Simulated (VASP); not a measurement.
# BeH4 (P4/mmm) in VASP: settings compared

BeH4 is run at these levels: PBE, PBE+D3(BJ); tasks: relaxation of cell and atoms, single point.

Program: VASP 6.6.1. These are calculated values, not measurements. Logs are shortened: lines on timing, memory, paths and dates and some standing lists are left out, and cuts for length are marked.

### Step 1. The cell of the first run

Symmetry: P4/mmm, No. 123, tetragonal system. Conventional cell: a = 2.448 Å, b = 2.448 Å, c = 4.994 Å, α = 90.00°, β = 90.00°, γ = 90.00°. Within 2.1 Å of Be (site symmetry 4/mmm) lie 8 H at 1.59 Å. H (site symmetry 2mm) has 2 Be at 1.59 Å and 5 H at 1.73 to 2.02 Å within 2.1 Å.

The cell was generated, and may not be a known phase.

### Step 2. Relaxation of cell and atoms, PBE

File INCAR:

```
  ALGO = Normal
  EDIFF = 1E-7
  EDIFFG = -0.01
  ENCUT = 600
  GGA = PE
  IBRION = 2
  ISIF = 3
  ISMEAR = 0
  LASPH = True
  LCHARG = False
  LREAL = False
  LWAVE = False
  NELM = 100
  NSW = 100
  PREC = Accurate
  SIGMA = 0.1
```

File KPOINTS:

```
k-points
0
Gamma
  16 16 8
```

File POSCAR:

```
BeH4
1.0
    2.4475891566      0.0000000000      0.0000000000
    0.0000000000      2.4475891566      0.0000000000
    0.0000000000      0.0000000000      4.9944379259
Be H
1 4
Direct
    0.5000000000      0.5000000000      0.5000000000
    0.0000000000      0.5000000000      0.7020709034
    0.5000000000      0.0000000000      0.7020709034
    0.0000000000      0.5000000000      0.2979290966
    0.5000000000      0.0000000000      0.2979290966
```

Potentials or basis: VASP PAW PBE potentials, release 64 (Be, H).

Launch:

```
cat potpaw_PBE.64/Be/POTCAR potpaw_PBE.64/H/POTCAR > POTCAR
mpirun -np 1 vasp_std > vasp.out
```

OUTCAR:

```text
EDIFF = 1E-7
   EDIFFG = -0.01
   ENCUT = 600
   GGA = PE
   IBRION = 2
   ISIF = 3
   ISMEAR = 0
   LASPH = True
   LREAL = False
   NELM = 100
   NSW = 100
   PREC = Accurate

 ion  position               nearest neighbor table
   1  0.500  0.500  0.500-   2 1.59   3 1.59   4 1.59   5 1.59   3 1.59   5 1.59   2 1.59   4 1.59

   2  0.000  0.500  0.702-   1 1.59   1 1.59
   3  0.500  0.000  0.702-   1 1.59   1 1.59
   4  0.000  0.500  0.298-   1 1.59   1 1.59
   5  0.500  0.000  0.298-   1 1.59   1 1.59

  LATTYP: Found a simple tetragonal cell.
 ALAT       =     2.4475891566
 C/A-ratio  =     2.0405540335

  Lattice vectors:

 A1 = (   2.4475891566,   0.0000000000,   0.0000000000)
 A2 = (   0.0000000000,   2.4475891566,   0.0000000000)
 A3 = (   0.0000000000,   0.0000000000,   4.9944379259)

Analysis of symmetry for initial positions (statically):
=====================================================================
 Subroutine PRICEL returns:
 Original cell was already a primitive cell.

 Routine SETGRP: Setting up the symmetry group for a
 simple tetragonal supercell.

 Subroutine GETGRP returns: Found 16 space group operations
 (whereof 16 operations were pure point group operations)
 out of a pool of 16 trial point group operations.

The static configuration has the point symmetry D_4h.

Analysis of symmetry for dynamics (positions and initial velocities):
=====================================================================
 Subroutine PRICEL returns:
 Original cell was already a primitive cell.

 Routine SETGRP: Setting up the symmetry group for a
 simple tetragonal supercell.

 Subroutine GETGRP returns: Found 16 space group operations
 (whereof 16 operations were pure point group operations)
 out of a pool of 16 trial point group operations.

The dynamic configuration has the point symmetry D_4h.

 Subroutine INISYM returns: Found 16 space group operations
 (whereof 16 operations are pure point group operations),
 and found     1 'primitive' translations

----------------------------------------------------------------------------------------

                                     Primitive cell

  volume of cell :      29.9201

  direct lattice vectors                    reciprocal lattice vectors
     2.447589157  0.000000000  0.000000000     0.408565301  0.000000000  0.000000000
     0.000000000  2.447589157  0.000000000     0.000000000  0.408565301  0.000000000
     0.000000000  0.000000000  4.994437926     0.000000000  0.000000000  0.200222731

  length of vectors
     2.447589157  2.447589157  4.994437926     0.408565301  0.408565301  0.200222731

  position of ions in fractional coordinates (direct lattice)
     0.500000000  0.500000000  0.500000000
     0.000000000  0.500000000  0.702070903
     0.500000000  0.000000000  0.702070903
     0.000000000  0.500000000  0.297929097
     0.500000000  0.000000000  0.297929097

  ion indices of the primitive-cell ions
   primitive index   ion index
                 1           1
                 2           2
                 3           3
                 4           4
                 5           5

----------------------------------------------------------------------------------------

 KPOINTS: k-points

Automatic generation of k-mesh.
 Grid dimensions read from file:
 generate k-points for:   16   16    8

 Generating k-lattice:

  Cartesian coordinates                     Fractional coordinates (reciprocal lattice)
     0.025535331  0.000000000  0.000000000     0.062500000  0.000000000  0.000000000
     0.000000000  0.025535331  0.000000000     0.000000000  0.062500000  0.000000000
     0.000000000  0.000000000  0.025027841     0.000000000  0.000000000  0.125000000

  Length of vectors
     0.025535331  0.025535331  0.025027841

  Shift w.r.t. Gamma in fractional coordinates (k-lattice)
     0.000000000  0.000000000  0.000000000

 Subroutine IBZKPT returns following result:
 ===========================================

 Found    225 irreducible k-points:

 Following reciprocal coordinates:
            Coordinates               Weight
  0.000000  0.000000  0.000000      1.000000
  0.062500  0.000000  0.000000      4.000000
  0.125000  0.000000  0.000000      4.000000
  0.187500  0.000000  0.000000      4.000000
  0.250000  0.000000  0.000000      4.000000
  0.312500  0.000000  0.000000      4.000000
[... 16 lines left out ...]
  0.437500  0.125000  0.000000      8.000000
  0.500000  0.125000  0.000000      4.000000
 [... further k-points ...]
   k-points           NKPTS =    225   k-points in BZ     NKDIM =    225   number of bands    NBANDS=      7
   number of dos      NEDOS =    301   number of ions     NIONS =      5
   total plane-waves  NPLWV =  16000
   dimension x,y,z NGX =    20 NGY =   20 NGZ =   40
   dimension x,y,z NGXF=    40 NGYF=   40 NGZF=   80
   ions per type =               1   4
   NGX,Y,Z   is equivalent  to a cutoff of  13.58, 13.58, 13.31 a.u.
   NGXF,Y,Z  is equivalent  to a cutoff of  27.17, 27.17, 26.63 a.u.
 SYSTEM =  unknown system
   PREC   = accura    normal or accurate (medium, high low for compatibility)
   ISTART =      0    job   : 0-new  1-cont  2-samecut
   ICHARG =      2    charge: 1-file 2-atom 10-const
   ISPIN  =      1    spin polarized calculation?
   LNONCOLLINEAR =      F non collinear calculations
   LSORBIT =      F    spin-orbit coupling
   LASPH  =      T    aspherical Exc in radial PAW
   ENCUT  =  600.0 eV  44.10 Ry    6.64 a.u.   4.89  4.89  9.98*2*pi/ulx,y,z
   NELM   =    100;   NELMIN=  2; NELMDL= -5     # of ELM steps
   EDIFF  = 0.1E-06   stopping-criterion for ELM
   LREAL  =      F    real-space projection
   EDIFFG = -.1E-01   stopping-criterion for IOM
   NSW    =    100    number of steps for IOM
   IBRION =      2    ionic relax: 0-MD 1-quasi-New 2-CG
   NFREE  =      1    steps in history (QN), initial steepest desc. (CG)
   ISIF   =      3    stress and relaxation
   ISYM   =      2    0-nonsym 1-usesym 2-fastsym
   POTIM  = 0.5000    time-step for ionic-motion
   TEBEG  =    0.0;   TEEND  =   0.0 temperature during run
   PSTRESS=    0.0 pullay stress
   NELECT =       6.0000    total number of electrons
   NUPDOWN=      -1.0000    fix difference up-down
   EMIN   =  10.00;   EMAX   =-10.00  energy-range for DOS
   EFERMI =   0.00;   METHOD = LEGACY
   ISMEAR =     0;   SIGMA  =   0.10  broadening in eV -4-tet -1-fermi 0-gaus
   EFERMI_NEDOS =   21; number of points for ismear=-14 and -15
   IALGO  =     38    algorithm
   IMIX   =      4    mixing-type and parameters
     AMIX     =   0.40;   BMIX     =  1.00
     AMIX_MAG =   1.60;   BMIX_MAG =  1.00
  volume/ion in A,a.u.               =       5.98        40.38
  Fermi-wavevector in a.u.,A,eV,Ry     =   0.958232  1.810796 12.492987  0.918209
  Thomas-Fermi vector in A             =   2.087321
   LORBIT       =      0    0 simple, 1 ext, 2 COOP (PROOUT), +10 PAW based schemes
   GGA     = PE    functional components
   LHFCALC =     F    Hartree Fock is set to
   AEXX    =    0.0000 exact exchange contribution
   IVDW    =     0    specifies the selected vdW correction
   LEPSILON=     F    determine dielectric tensor
   LRPA    =     F    only Hartree local field effects (RPA)
 conjugate gradient relaxation of ions
 non-spin polarized calculation
 Gauss-broadening in eV      SIGMA  =   0.10
  energy-cutoff  :      600.00
  volume of cell :       29.92
 maximum number of plane-waves:      1016
 NGX is ok and might be reduce to    20

--------------------------------------- Ionic step        1  -------------------------------------------

 number of electron       6.0000000 magnetization

 Free energy of the ion-electron system (eV)
  ---------------------------------------------------
  ext. energy  EPLUGINS =         0.00000000
  ---------------------------------------------------
  free energy    TOTEN  =       -14.58552807 eV

  energy without entropy =      -14.58450104  energy(sigma->0) =      -14.58501456

------------------------ aborting loop because EDIFF is reached ----------------------------------------

  FORCE on cell =-STRESS in cart. coord.  units (eV):
  Direction    XX          YY          ZZ          XY          YZ          ZX
  --------------------------------------------------------------------------------------
  -------------------------------------------------------------------------------------
  Total        0.6585935      0.6585935     -1.0104572      0.0000000      0.0000000      0.0000000
  in kB       35.2666599     35.2666599    -54.1084197      0.0000000      0.0000000      0.0000000
  external PRESSURE =       5.4749667 kB  Pullay stress =       0.0000000 kB
[... 219 lines left out ...]
  energy  without entropy=      -14.6250520731  energy(sigma->0) =      -14.62592822

--------------------------------------- Ionic step        7  -------------------------------------------

 number of electron       6.0000003 magnetization

 Free energy of the ion-electron system (eV)
  ---------------------------------------------------
  ext. energy  EPLUGINS =         0.00000000
  ---------------------------------------------------
  free energy    TOTEN  =       -14.62704792 eV

  energy without entropy =      -14.62528826  energy(sigma->0) =      -14.62616809

 E-fermi :   0.6151     XC(G=0):  -8.4122

 val. band max:        0.6085668949   @ k =   0.4375   0.4375   0.0000
 cond. band min:       0.6282290590   @ k =   0.5000   0.3125   0.1250
 fundamental gap:      0.0196621641
 Fermi energy:         0.6151385972

 k-point     1 :       0.0000    0.0000    0.0000
  band No.  band energies     occupation
      1     -10.8844      2.00000
      2      -7.0284      2.00000
      3       2.8089      0.00000
      4       4.7923      0.00000
      5       8.3184      0.00000
      6      10.0065      0.00000
      7      10.0065      0.00000
[... 221 lines left out ...]
 k-point    24 :       0.5000    0.1250    0.0000
  band No.  band energies     occupation
      1      -6.1622      2.00000
      2      -5.3789      2.00000
      3      -2.0191      2.00000
      4      -0.4066      2.00000
      5       8.0277      0.00000
      6       8.6779      0.00000
      7      11.1985      0.00000

 [... further k-points ...]

------------------------ aborting loop because EDIFF is reached ----------------------------------------

  FORCE on cell =-STRESS in cart. coord.  units (eV):
  Direction    XX          YY          ZZ          XY          YZ          ZX
  --------------------------------------------------------------------------------------
  -------------------------------------------------------------------------------------
  Total       -0.0061709     -0.0061709     -0.0034471      0.0000000     -0.0000000     -0.0000000
  in kB       -0.3232844     -0.3232844     -0.1805915      0.0000000     -0.0000000     -0.0000000
  external PRESSURE =      -0.2757201 kB  Pullay stress =       0.0000000 kB
[... 20 lines left out ...]
  FREE ENERGIE OF THE ION-ELECTRON SYSTEM (eV)
  ---------------------------------------------------
  free  energy   TOTEN  =       -14.6270479236 eV

  energy  without entropy=      -14.6252882598  energy(sigma->0) =      -14.62616809

 reached required accuracy - stopping structural energy minimisation
```

Wall time 91 s (1 thread of Intel Xeon 8481C, shared host); peak memory 0.19 GiB.

What came out:

| Item | Value |
| --- | --- |
| Free energy | -14.6270 eV |
| Relaxed volume | 6.12 Å³/atom |
| Relaxed cell | a = 2.507 Å, b = 2.507 Å, c = 4.865 Å, α = 90.00°, β = 90.00°, γ = 90.00° |
| Space group after relaxing (to 0.1 Å) | P4/mmm (No. 123) |
| Energy gained by relaxing | 8.3 meV/atom |
| Ionic steps | 7 |
| Pressure after relaxing | 0.0 GPa |
| Band gap on the k mesh | zero (bands 3 and 4 overlap by 6.23 eV) |

The path:
```tsv
step	energy change (eV)	largest force (eV/Å)	pressure (GPa)	volume (Å³)
1	0.0000	0.2476	0.55	29.92
2	-0.0231	0.1239	0.75	30.01
3	-0.0395	0.0211	1.14	30.14
4	-0.0396	0.0495	1.19	30.16
5	-0.0396	0.0397	1.17	30.15
6	-0.0413	0.0157	0.41	30.42
7	-0.0415	0.0017	-0.03	30.58
```

Final structure:
```
CELL_PARAMETERS angstrom
2.50717 0.00000 0.00000
0.00000 2.50717 0.00000
0.00000 0.00000 4.86524
ATOMIC_POSITIONS crystal
Be 0.50000 0.50000 0.50000
H 0.00000 0.50000 0.69580
H 0.50000 0.00000 0.69580
H 0.00000 0.50000 0.30420
H 0.50000 0.00000 0.30420
```

### Step 3. Single point, PBE

File INCAR:

```
ALGO = Normal ; EDIFF = 1E-7
ENCUT = 520 ; GGA = PE
ISIF = 2 ; ISMEAR = 0
LASPH = True ; LCHARG = True
LELF = True ; LREAL = False
LVHAR = True ; LWAVE = False
NBANDS = 11 ; NELM = 60
PREC = Accurate ; SIGMA = 0.1
```

File KPOINTS:

```
k-points
0
Gamma
  6 6 4
```

POSCAR is that of step 2.

Potentials or basis: VASP PAW PBE potentials, release 64 (Be, H).

Launch:

```
cat potpaw_PBE.64/Be/POTCAR potpaw_PBE.64/H/POTCAR > POTCAR
mpirun -np 1 vasp_std > vasp.out
```

Wall time 9.5 s (1 thread of AMD EPYC 7R13 (Zen 3), shared host); peak memory 0.1 GiB.

Results (log left out):

```yaml
Free_energy: -14.7357 eV
Pressure: -0.2 GPa
Largest_force: 0.006 eV/Å
Band_gap_on_the_k_mesh: zero (bands 3 and 4 overlap by 7.41 eV)
```

Forces in eV/Å, atoms in the order of the input:
```
Be   0.000  0.000  0.000
H    0.000  0.000  0.006
H    0.000  0.000  0.006
H    0.000  0.000 -0.006
H    0.000  0.000 -0.006
```

Stress tensor (GPa, compression positive):
```
-0.32  0.00  0.00
 0.00 -0.32  0.00
 0.00  0.00  0.14
```

Levels at points of the mesh, in eV from the Fermi level:
| k point | band 1 | band 2 | band 3 | band 4 | band 5 | band 6 | band 7 |
| --- | --- | --- | --- | --- | --- | --- | --- |
| (0.00, 0.00, 0.00) | -11.98 | -8.55 | 1.40 | 4.83 | 7.85 | 9.78 | 9.78 |
| (0.50, 0.00, 0.00) | -7.26 | -6.31 | -3.56 | -1.89 | 6.38 | 7.70 | 12.59 |
| (0.50, 0.50, 0.00) | -4.52 | -4.52 | 0.58 | 0.58 | 4.29 | 4.95 | 4.97 |
| (0.00, 0.00, 0.50) | -11.76 | -9.09 | 4.93 | 5.12 | 5.52 | 7.63 | 9.82 |
| (0.50, 0.00, 0.50) | -7.13 | -6.11 | -3.98 | -2.48 | 9.53 | 10.76 | 11.81 |
| (0.50, 0.50, 0.50) | -4.42 | -4.42 | 0.21 | 0.21 | 4.51 | 4.65 | 5.26 |

Caveat: the k points lie up to 0.43 Å⁻¹ apart, too coarse for converged energies and pressures of a metal.

### Step 4. Single point, PBE+D3(BJ)

This run uses another cell than the first one, of 6.14 Å³/atom.

File INCAR:

```
SYSTEM = BeH4
ALGO     = Normal         ! electronic algorithm
EDIFF    = 1E-6           ! SCF threshold, eV
ENCUT    = 600            ! plane-wave cutoff, eV
GGA      = PE             ! functional
GGA_COMPAT= .FALSE.      
ISIF     = 2              ! what is computed and relaxed
ISMEAR   = 1              ! smearing method
IVDW     = 12             ! dispersion correction
LASPH    = .TRUE.         ! aspherical terms in the spheres
LCHARG   = .FALSE.        ! write CHGCAR
LREAL    = .FALSE.        ! projectors in reciprocal space
LWAVE    = .FALSE.        ! write WAVECAR
NBANDS   = 11             ! bands
NELM     = 120            ! most SCF steps
PREC     = Accurate       ! precision mode
SIGMA    = 0.1            ! smearing width, eV
```

File KPOINTS:

```
k-points
0
G
  16 16 8
  0 0 0
```

File POSCAR:

```
BeH4
1.0
    2.5064602816      0.0000000000      0.0000000000
    0.0000000000      2.5064602816      0.0000000000
    0.0000000000      0.0000000000      4.8844858791
Be H
1 4
Direct
    0.5000000000      0.5000000000      0.5000000000
    0.0000000000      0.5000000000      0.6949902399
    0.5000000000      0.0000000000      0.6949902399
    0.0000000000      0.5000000000      0.3050097601
    0.5000000000      0.0000000000      0.3050097601
```

Launch:

```
cat potpaw_PBE.64/Be/POTCAR potpaw_PBE.64/H/POTCAR > POTCAR
mpirun -np 1 vasp_std > vasp.out
```

Run time: 40 s. Hardware: 1 thread of Intel Xeon 8481C, shared host; peak memory 0.22 GiB.

Results (log left out):

- Free energy: -15.0400 eV
- Pressure: -2.1 GPa
- Largest force: 0.003 eV/Å
- Band gap on the k mesh: zero (bands 3 and 4 overlap by 6.22 eV)
- Dispersion energy per atom: -0.083 eV

Forces on the atoms (eV/Å):
```
Be   0.000  0.000  0.000
H    0.000  0.000  0.003
H    0.000  0.000  0.003
H    0.000  0.000 -0.003
H    0.000  0.000 -0.003
```

Stress tensor (GPa, compression positive):
```
-2.12  0.00  0.00
 0.00 -2.12  0.00
 0.00  0.00 -1.93
```

Levels at points of the mesh, in eV from the Fermi level:
| k point | band 1 | band 2 | band 3 | band 4 | band 5 | band 6 | band 7 |
| --- | --- | --- | --- | --- | --- | --- | --- |
| (0.00, 0.00, 0.00) | -11.50 | -7.65 | 2.20 | 4.19 | 7.71 | 9.40 | 9.40 |
| (0.50, 0.00, 0.00) | -7.04 | -6.17 | -2.98 | -1.28 | 7.09 | 8.14 | 12.04 |
| (0.50, 0.50, 0.00) | -4.58 | -4.58 | 0.95 | 0.95 | 4.17 | 5.11 | 5.19 |
| (0.00, 0.00, 0.50) | -11.27 | -8.26 | 4.30 | 5.92 | 6.88 | 7.47 | 9.45 |
| (0.50, 0.00, 0.50) | -6.90 | -5.96 | -3.45 | -1.93 | 10.80 | 11.30 | 12.06 |
| (0.50, 0.50, 0.50) | -4.48 | -4.48 | 0.53 | 0.53 | 4.56 | 4.68 | 5.44 |

Caveat: three body term missing.

### Step 5. The runs side by side

```tsv
task	level	cell	k mesh	cutoff (eV)	smearing	gap on the mesh (eV)	pressure (GPa)
relaxation of cell and atoms	PBE	relaxed from a = 2.448, b = 2.448, c = 4.994 Å, 5 atoms, atomic positions A	16 × 16 × 8	600	gaussian 0.1 eV	none	0.0
single point	PBE	a = 2.448, b = 2.448, c = 4.994 Å, 5 atoms, atomic positions A	6 × 6 × 4	520	gaussian 0.1 eV	none	-0.2
single point	PBE+D3(BJ)	a = 2.506, b = 2.506, c = 4.884 Å, 5 atoms, atomic positions B	16 × 16 × 8	600	methfessel-paxton 0.1 eV	none	-2.1
```

Alike in all rows: potentials or basis VASP PAW PBE potentials, release 64 (Be, H); no spin polarisation.

Caveats: some runs use coarse meshes; three body term missing (at least some runs).

Absolute energies hang on the potentials; compare differences alone.

The gap in the log of VASP goes by the Fermi energy; the results here count the filled bands.